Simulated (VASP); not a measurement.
# KI (Fm-3m) in VASP: further runs, part 2 of 2

VASP 6.6.1. The steps go on from the part before.

**4. Relaxation of cell and atoms, PBEsol, target pressure 7 GPa, at which the enthalpy is minimised**

Contents of INCAR:

```
SYSTEM = KI
PREC = Accurate
ENCUT = 600
EDIFF = 1E-6
ISMEAR = 0
SIGMA = 0.01
LREAL = .False.
LASPH = .True.
NELM = 100
ALGO = Normal
ISIF = 3
LWAVE = .False.
LCHARG = .False.
GGA = PS
IBRION = 2
NSW = 100
EDIFFG = -0.002
PSTRESS = 70.0
```

Contents of KPOINTS:

```
regular mesh
0
Gamma
  6 6 6
  0 0 0
```

Contents of POSCAR:

```
KI
1.0
    0.0000000000      3.5024818114      3.5024818114
    3.5024818114      0.0000000000      3.5024818114
    3.5024818114      3.5024818114      0.0000000000
K I
1 1
Direct
    0.0000000000      0.0000000000      0.0000000000
    0.5000000000      0.5000000000      0.5000000000
```

Potentials or basis: VASP PAW PBE potentials, release 64 (K_sv, I).

Run with:

```sh
> cat potpaw_PBE.64/K_sv/POTCAR potpaw_PBE.64/I/POTCAR > POTCAR
> mpirun -np 1 vasp_std > vasp.out
```

OUTCAR:

```text
SYSTEM = KI
   PREC = Accurate
   ENCUT = 600
   EDIFF = 1E-6
   ISMEAR = 0
   LREAL = .False.
   LASPH = .True.
   NELM = 100
   ISIF = 3
   GGA = PS
   IBRION = 2
   NSW = 100
   EDIFFG = -0.002
   PSTRESS = 70.0

 ion  position               nearest neighbor table
   1  0.000  0.000  0.000-   2 3.50   2 3.50   2 3.50   2 3.50   2 3.50   2 3.50
   2  0.500  0.500  0.500-   1 3.50   1 3.50   1 3.50   1 3.50   1 3.50   1 3.50

  LATTYP: Found a face centered cubic cell.
 ALAT       =     7.0049636228

  Lattice vectors:

 A1 = (   0.0000000000,   3.5024818114,   3.5024818114)
 A2 = (   3.5024818114,   0.0000000000,   3.5024818114)
 A3 = (   3.5024818114,   3.5024818114,   0.0000000000)

Analysis of symmetry for initial positions (statically):
=====================================================================
 Subroutine PRICEL returns:
 Original cell was already a primitive cell.

 Routine SETGRP: Setting up the symmetry group for a
 face centered cubic supercell.

 Subroutine GETGRP returns: Found 48 space group operations
 (whereof 48 operations were pure point group operations)
 out of a pool of 48 trial point group operations.

The static configuration has the point symmetry O_h .

Analysis of symmetry for dynamics (positions and initial velocities):
=====================================================================
 Subroutine PRICEL returns:
 Original cell was already a primitive cell.

 Routine SETGRP: Setting up the symmetry group for a
 face centered cubic supercell.

 Subroutine GETGRP returns: Found 48 space group operations
 (whereof 48 operations were pure point group operations)
 out of a pool of 48 trial point group operations.

The dynamic configuration has the point symmetry O_h .

 Subroutine INISYM returns: Found 48 space group operations
 (whereof 48 operations are pure point group operations),
 and found     1 'primitive' translations

----------------------------------------------------------------------------------------

                                     Primitive cell

  volume of cell :      85.9325

  direct lattice vectors                    reciprocal lattice vectors
[... 88 lines left out ...]
   PSTRESS=   70.0 pullay stress
   NELECT =      16.0000    total number of electrons
   NUPDOWN=      -1.0000    fix difference up-down
   EMIN   =  10.00;   EMAX   =-10.00  energy-range for DOS
   EFERMI =   0.00;   METHOD = LEGACY
   ISMEAR =     0;   SIGMA  =   0.01  broadening in eV -4-tet -1-fermi 0-gaus
   EFERMI_NEDOS =   21; number of points for ismear=-14 and -15
   IALGO  =     38    algorithm
   IMIX   =      4    mixing-type and parameters
     AMIX     =   0.40;   BMIX     =  1.00
     AMIX_MAG =   1.60;   BMIX_MAG =  1.00
  volume/ion in A,a.u.               =      42.97       289.95
  Fermi-wavevector in a.u.,A,eV,Ry     =   0.934822  1.766557 11.890026  0.873892
  Thomas-Fermi vector in A             =   2.061666
   LORBIT       =      0    0 simple, 1 ext, 2 COOP (PROOUT), +10 PAW based schemes
   GGA     = PS    functional components
   LHFCALC =     F    Hartree Fock is set to
   AEXX    =    0.0000 exact exchange contribution
   IVDW    =     0    specifies the selected vdW correction
   LEPSILON=     F    determine dielectric tensor
   LRPA    =     F    only Hartree local field effects (RPA)
 conjugate gradient relaxation of ions
 non-spin polarized calculation
 Gauss-broadening in eV      SIGMA  =   0.01
  energy-cutoff  :      600.00
  volume of cell :       85.93
 maximum number of plane-waves:      2884
   NGX = 19   NGY = 19   NGZ = 19

--------------------------------------- Ionic step        1  -------------------------------------------

 number of electron      15.9999999 magnetization

 Free energy of the ion-electron system (eV)
  ---------------------------------------------------
  ext. energy  EPLUGINS =         0.00000000
  ---------------------------------------------------
  free energy    TOTEN  =        -5.81591566 eV

  energy without entropy =       -5.81591566  energy(sigma->0) =       -5.81591566

 E-fermi :  -0.3099     XC(G=0):  -7.4482

 val. band max:       -0.3737196517   @ k =   0.0000   0.0000   0.0000
 cond. band min:       3.4947580768   @ k =   0.0000   0.0000   0.0000
 fundamental gap:      3.8684777284
 Fermi energy:        -0.3099325900

 k-point     1 :       0.0000    0.0000    0.0000
  band No.  band energies     occupation
      1     -28.6564      2.00000
      2     -12.2128      2.00000
      3     -12.2128      2.00000
      4     -12.2128      2.00000
      5     -10.9513      2.00000
      6      -0.3737      2.00000
      7      -0.3737      2.00000
      8      -0.3737      2.00000
      9       3.4948      0.00000
     10       6.0394      0.00000
     11       6.0394      0.00000
     12       6.0394      0.00000
[... 298 lines left out ...]
--------------------------------------- Ionic step        3  -------------------------------------------

 number of electron      16.0000000 magnetization

 Free energy of the ion-electron system (eV)
  ---------------------------------------------------
  ext. energy  EPLUGINS =         0.00000000
  ---------------------------------------------------
  free energy    TOTEN  =        -5.46310365 eV

  energy without entropy =       -5.46310365  energy(sigma->0) =       -5.46310365

 E-fermi :   1.5656     XC(G=0):  -8.6461

 val. band max:        1.4554437689   @ k =   0.0000   0.0000   0.0000
 cond. band min:       5.5009753098   @ k =   0.5000   0.5000   0.0000
 fundamental gap:      4.0455315409
 Fermi energy:         1.5656210799

 k-point     1 :       0.0000    0.0000    0.0000
  band No.  band energies     occupation
      1     -26.5325      2.00000
      2     -10.1427      2.00000
      3     -10.1427      2.00000
      4     -10.1427      2.00000
      5      -9.7231      2.00000
      6       1.4554      2.00000
      7       1.4554      2.00000
      8       1.4554      2.00000
      9       6.0984      0.00000
     10       7.5200      0.00000
     11       7.5200      0.00000
     12       7.5200      0.00000
[... 256 lines left out ...]
  energy  without entropy=       -5.4631036495  energy(sigma->0) =       -5.46310365

  enthalpy is  TOTEN    =        -2.6246427254 eV   P V=        2.8384609240

 reached required accuracy - stopping structural energy minimisation
```

OSZICAR:

```text
N       E                     dE             d eps       ncg     rms          rms(c)
DAV:   1     0.101669949999E+03    0.10167E+03   -0.71303E+03   384   0.127E+03
DAV:   2     0.165901475059E+01   -0.10001E+03   -0.93813E+02   444   0.261E+02
DAV:   3    -0.550898774564E+01   -0.71680E+01   -0.71407E+01   504   0.648E+01
[... 24 lines left out ...]
DAV:   2    -0.546323228433E+01    0.39878E-03   -0.97690E-04   484   0.330E-01    0.677E-02
DAV:   3    -0.546310330987E+01    0.12897E-03   -0.40229E-04   680   0.175E-01    0.567E-02
DAV:   4    -0.546310552569E+01   -0.22158E-05   -0.80485E-06   536   0.323E-02    0.202E-02
DAV:   5    -0.546310387434E+01    0.16513E-05   -0.16168E-05   620   0.243E-02    0.515E-03
DAV:   6    -0.546310364949E+01    0.22486E-06   -0.14930E-07   276   0.364E-03
   3 F= -.26246427E+01 E0= -.26246427E+01  d E =-.563167E+00
```

Wall time 47 s (1 thread of AMD EPYC 7R13 (Zen 3), shared host); peak memory 0.22 GiB.

Results:

```yaml
Free_energy: -5.4631 eV
Relaxed_volume: 32.48 Å³/atom
Relaxed_cell: a = 4.512 Å, b = 4.512 Å, c = 4.512 Å, α = 60.00°, β = 60.00°, γ = 60.00°
Space_group_after_relaxing_to_0.1_Å: Fm-3m (No. 225)
Energy_change_on_relaxing_the_run_minimises_the_enthalpy: +176.4 meV/atom
Ionic_steps: 3
Pressure_after_relaxing: 7.0 GPa
Band_gap_on_the_k_mesh: 4.05 eV (least direct gap 4.61 eV)
```

Step by step:
```tsv
step	energy change (eV)	largest force (eV/Å)	pressure (GPa)	volume (Å³)
1	0.0000	0.0000	0.06	85.93
2	0.3599	0.0000	7.11	64.81
3	0.3528	0.0000	7.01	64.97
```

Final structure:
```
K I
1.0
     0.00000    3.19072    3.19072
     3.19072    0.00000    3.19072
     3.19072    3.19072    0.00000
K I
1 1
Cartesian
  0.0000 0.0000 0.0000
  3.1907 3.1907 3.1907
```

Caveat: the cell is relaxed towards a set pressure, so the run minimises the enthalpy, not the energy; the volume moved by over 15 % at a fixed basis, so the end points are rough; the PAW data sets were made with another functional, which shifts forces and pressure a little; spin-orbit coupling is left out, which moves the levels of the heavy elements. A k mesh can miss the band edges.

**5. Relaxation of cell and atoms, PBEsol, target pressure 10 GPa, at which the enthalpy is minimised**

Contents of INCAR:

```
SYSTEM = KI
  PREC = Accurate
  ENCUT = 600
  EDIFF = 1E-6
  ISMEAR = 0
  SIGMA = 0.01
  LREAL = .False.
  LASPH = .True.
  NELM = 60
  ALGO = Normal
  ISIF = 3
  LWAVE = .False.
  LCHARG = .False.
  GGA = PS
  IBRION = 2
  NSW = 100
  EDIFFG = -0.002
  PSTRESS = 100.0
```

KPOINTS is that of step 4.

POSCAR is that of step 4.

Run with:

```sh
> cat potpaw_PBE.64/K_sv/POTCAR potpaw_PBE.64/I/POTCAR > POTCAR
> mpirun -np 1 vasp_std > vasp.out
```

Wall time 2.5 min (1 thread of AMD EPYC 7R13 (Zen 3), shared host); peak memory 0.22 GiB.

It converged, with:

```yaml
Free_energy: -5.2547 eV
Relaxed_volume: 30.50 Å³/atom
Relaxed_cell: a = 4.419 Å, b = 4.419 Å, c = 4.419 Å, α = 60.00°, β = 60.00°, γ = 60.00°
Space_group_after_relaxing_to_0.1_Å: Fm-3m (No. 225)
Energy_change_on_relaxing_the_run_minimises_the_enthalpy: +280.6 meV/atom
Ionic_steps: 16
Pressure_after_relaxing: 10.0 GPa
Band_gap_on_the_k_mesh: 3.81 eV (least direct gap 4.42 eV)
```

Step by step:
| step | energy change (eV) | largest force (eV/Å) | pressure (GPa) | volume (Å³) |
| --- | --- | --- | --- | --- |
| 1 | 0.0000 | 0.0000 | 0.06 | 85.93 |
| 2 | 0.8718 | 0.0000 | 14.27 | 56.86 |
| 3 | 0.5646 | 0.0000 | 10.04 | 60.95 |
| 4 | 0.5373 | 0.0000 | 9.65 | 61.40 |
| 5 | 0.5381 | 0.0000 | 9.66 | 61.38 |
| 6 | 0.5407 | 0.0000 | 9.71 | 61.34 |
| 7 | 0.5407 | 0.0000 | 9.71 | 61.34 |
| 8 | 0.5409 | 0.0000 | 9.70 | 61.34 |
| 9 | 0.5411 | 0.0000 | 9.70 | 61.33 |
| 10 | 0.5416 | 0.0000 | 9.72 | 61.32 |
| 11 | 0.5426 | 0.0000 | 9.72 | 61.31 |
| 12 | 0.5445 | 0.0000 | 9.74 | 61.28 |
| 13 | 0.5485 | 0.0000 | 9.82 | 61.21 |
| 14 | 0.5564 | 0.0000 | 9.93 | 61.08 |
| 15 | 0.5725 | 0.0000 | 10.16 | 60.83 |
| 16 | 0.5612 | 0.0000 | 9.99 | 61.01 |

Final structure:
```yaml
crystal:
  lattice:
    - [0.00000, 3.12449, 3.12449]
    - [3.12449, 0.00000, 3.12449]
    - [3.12449, 3.12449, 0.00000]
  atoms:
    - { symbol: K, position: [0.00000, 0.00000, 0.00000] }
    - { symbol: I, position: [0.50000, 0.50000, 0.50000] }
```

Levels at points of the mesh, in eV from the valence-band top:
```tsv
k point	band 6	band 7	band 8	band 9	band 10	band 11
(0.00, 0.00, 0.00)	0.00	0.00	0.00	4.87	5.93	5.93
(0.50, 0.00, 0.00)	-2.49	-0.84	-0.84	5.61	8.26	8.75
(0.50, 0.50, 0.00)	-1.67	-0.61	-0.61	3.81	6.53	8.22
```

Caveat: the cell is relaxed towards a set pressure, so the run minimises the enthalpy, not the energy; the volume moved by over 15 % at a fixed basis, so the end points are rough; the PAW data sets were made with another functional, which shifts forces and pressure a little; spin-orbit coupling is left out, which moves the levels of the heavy elements.

**6. Relaxation of cell and atoms, PBEsol, target pressure 15 GPa, at which the enthalpy is minimised**

Contents of INCAR:

```
SYSTEM = KI
PREC = Accurate
ENCUT = 600
EDIFF = 1E-7
ISMEAR = 0
SIGMA = 0.01
LREAL = .False.
LASPH = .True.
NELM = 60
ALGO = Normal
ISIF = 3
LWAVE = .False.
LCHARG = .False.
GGA = PS
IBRION = 2
NSW = 100
EDIFFG = -0.002
PSTRESS = 150.0
```

KPOINTS is that of step 5.

POSCAR is that of step 5.

Potentials or basis: VASP PAW PBE potentials, release 64 (K_sv, I).

Run with:

```sh
> cat potpaw_PBE.64/K_sv/POTCAR potpaw_PBE.64/I/POTCAR > POTCAR
> mpirun -np 1 vasp_std > vasp.out
```

OUTCAR:

```text
SYSTEM = KI
   PREC = Accurate
   ENCUT = 600
   EDIFF = 1E-7
   ISMEAR = 0
   LREAL = .False.
   LASPH = .True.
   NELM = 60
   ISIF = 3
   GGA = PS
   IBRION = 2
   NSW = 100
   EDIFFG = -0.002
   PSTRESS = 150.0

 ion  position               nearest neighbor table
   1  0.000  0.000  0.000-   2 3.50   2 3.50   2 3.50   2 3.50   2 3.50   2 3.50
   2  0.500  0.500  0.500-   1 3.50   1 3.50   1 3.50   1 3.50   1 3.50   1 3.50

  LATTYP: Found a face centered cubic cell.
 ALAT       =     7.0049636228

  Lattice vectors:

 A1 = (   0.0000000000,   3.5024818114,   3.5024818114)
 A2 = (   3.5024818114,   0.0000000000,   3.5024818114)
 A3 = (   3.5024818114,   3.5024818114,   0.0000000000)

Analysis of symmetry for initial positions (statically):
=====================================================================
 Subroutine PRICEL returns:
[... 154 lines left out ...]

 number of electron      15.9999999 magnetization

 Free energy of the ion-electron system (eV)
  ---------------------------------------------------
  ext. energy  EPLUGINS =         0.00000000
  ---------------------------------------------------
  free energy    TOTEN  =        -5.81591674 eV

  energy without entropy =       -5.81591674  energy(sigma->0) =       -5.81591674

 E-fermi :  -0.3085     XC(G=0):  -7.4474

 val. band max:       -0.3736130561   @ k =   0.0000   0.0000   0.0000
 cond. band min:       3.4959658243   @ k =   0.0000   0.0000   0.0000
 fundamental gap:      3.8695788804
 Fermi energy:        -0.3084644802
[... 712 lines left out ...]
--------------------------------------- Ionic step        7  -------------------------------------------

 number of electron      16.0000000 magnetization

 Free energy of the ion-electron system (eV)
  ---------------------------------------------------
  ext. energy  EPLUGINS =         0.00000000
  ---------------------------------------------------
  free energy    TOTEN  =        -4.89056392 eV

  energy without entropy =       -4.89056392  energy(sigma->0) =       -4.89056392

 E-fermi :   2.7695     XC(G=0):  -9.2991

 val. band max:        2.6993848499   @ k =   0.0000   0.0000   0.0000
 cond. band min:       6.1779763957   @ k =   0.5000   0.5000   0.0000
 fundamental gap:      3.4785915458
 Fermi energy:         2.7695453529
[... 271 lines left out ...]
  energy  without entropy=       -4.8905639231  energy(sigma->0) =       -4.89056392

  enthalpy is  TOTEN    =         0.3783455151 eV   P V=        5.2689094383

 reached required accuracy - stopping structural energy minimisation
```

OSZICAR:

```text
N       E                     dE             d eps       ncg     rms          rms(c)
DAV:   1     0.101669949999E+03    0.10167E+03   -0.71303E+03   384   0.127E+03
DAV:   2     0.165901475059E+01   -0.10001E+03   -0.93813E+02   444   0.261E+02
DAV:   3    -0.550898774564E+01   -0.71680E+01   -0.71407E+01   504   0.648E+01
[... 76 lines left out ...]
DAV:   4    -0.489056005544E+01   -0.36840E-04   -0.63167E-05   472   0.102E-01    0.472E-02
DAV:   5    -0.489056161940E+01   -0.15640E-05   -0.89971E-05   636   0.606E-02    0.141E-02
DAV:   6    -0.489056352232E+01   -0.19029E-05   -0.11058E-06   472   0.867E-03    0.586E-03
DAV:   7    -0.489056396083E+01   -0.43851E-06   -0.23861E-07   468   0.381E-03    0.937E-04
DAV:   8    -0.489056392311E+01    0.37725E-07   -0.15050E-08   224   0.127E-03
   7 F= 0.37834552E+00 E0= 0.37834552E+00  d E =-.886332E-03
```

CONTCAR:

```text
KI
   1.00000000000000
    -0.0000000000000000    3.0416087850652547    3.0416087850652547
     3.0416087850652547   -0.0000000000000000    3.0416087850652547
     3.0416087850652547    3.0416087850652547    0.0000000000000000
  K               I
     1     1
Direct
     0.0000000000000000    0.0000000000000000    0.0000000000000000
     0.5000000000000000    0.5000000000000000    0.5000000000000000

  0.00000000E+00  0.00000000E+00  0.00000000E+00
  0.00000000E+00  0.00000000E+00  0.00000000E+00
```

It took 2 min on 1 thread of AMD EPYC 7R13 (Zen 3), shared host; peak memory 0.23 GiB.

What came out:

- Free energy: -4.8906 eV
- Relaxed volume: 28.14 Å³/atom
- Relaxed cell: a = 4.301 Å, b = 4.301 Å, c = 4.301 Å, α = 60.00°, β = 60.00°, γ = 60.00°
- Space group after relaxing (to 0.1 Å): Fm-3m (No. 225)
- Energy change on relaxing (the run minimises the enthalpy): +462.7 meV/atom
- Ionic steps: 7
- Pressure after relaxing: 15.0 GPa
- Band gap on the k mesh: 3.48 eV (least direct gap 4.14 eV)

Step by step:
```csv
step,energy change (eV),largest force (eV/Å),pressure (GPa),volume (Å³)
1,0.0000,0.0000,0.06,85.93
2,2.6637,0.0000,38.56,45.10
3,0.8757,0.0000,14.33,56.82
4,0.9216,0.0000,14.95,56.32
5,0.9702,0.0000,15.61,55.81
6,0.8940,0.0000,14.57,56.62
7,0.9254,0.0000,15.00,56.28
```

Final structure:
```
K I
1.0
     0.00000    3.04161    3.04161
     3.04161    0.00000    3.04161
     3.04161    3.04161    0.00000
K I
1 1
Direct
  0.00000 0.00000 0.00000
  0.50000 0.50000 0.50000
```

Levels at points of the mesh, in eV from the valence-band top:
| k point | band 4 | band 5 | band 6 | band 7 | band 8 | band 9 | band 10 | band 11 | band 12 |
| --- | --- | --- | --- | --- | --- | --- | --- | --- | --- |
| (0.00, 0.00, 0.00) | -11.65 | -11.63 | 0.00 | 0.00 | 0.00 | 5.19 | 5.73 | 5.73 | 5.73 |
| (0.50, 0.00, 0.00) | -11.65 | -9.92 | -2.82 | -1.02 | -1.02 | 5.62 | 8.32 | 8.89 | 8.89 |
| (0.50, 0.50, 0.00) | -11.77 | -11.18 | -1.81 | -0.66 | -0.66 | 3.48 | 6.75 | 8.18 | 10.11 |

Caveat: the cell is relaxed towards a set pressure, so the run minimises the enthalpy, not the energy; the volume moved by over 15 % at a fixed basis, so the end points are rough; the PAW data sets were made with another functional, which shifts forces and pressure a little; spin-orbit coupling is left out, which moves the levels of the heavy elements.

**7. The runs side by side**

```csv
cell,gap on the mesh (eV),pressure (GPa)
relaxed to 2 GPa,4.15,2.0
relaxed to 4 GPa,4.31,4.0
relaxed to 7 GPa,4.05,7.0
relaxed to 10 GPa,3.81,10.0
relaxed to 15 GPa,3.48,15.0
```

Alike in all rows: task relaxation of cell and atoms; level PBEsol; potentials or basis VASP PAW PBE potentials, release 64 (K_sv, I); no spin polarisation; k mesh 6 × 6 × 6; cutoff (eV) 600; smearing gaussian 0.01 eV.

Caveats: the cell is relaxed towards a set pressure, so the run minimises the enthalpy, not the energy; the PAW data sets were made with another functional, which shifts forces and pressure a little; spin-orbit coupling is left out, which moves the levels of the heavy elements; the volume moved by over 15 % at a fixed basis, so the end points are rough (at least some runs).

Absolute energies hang on the potentials; compare differences alone.
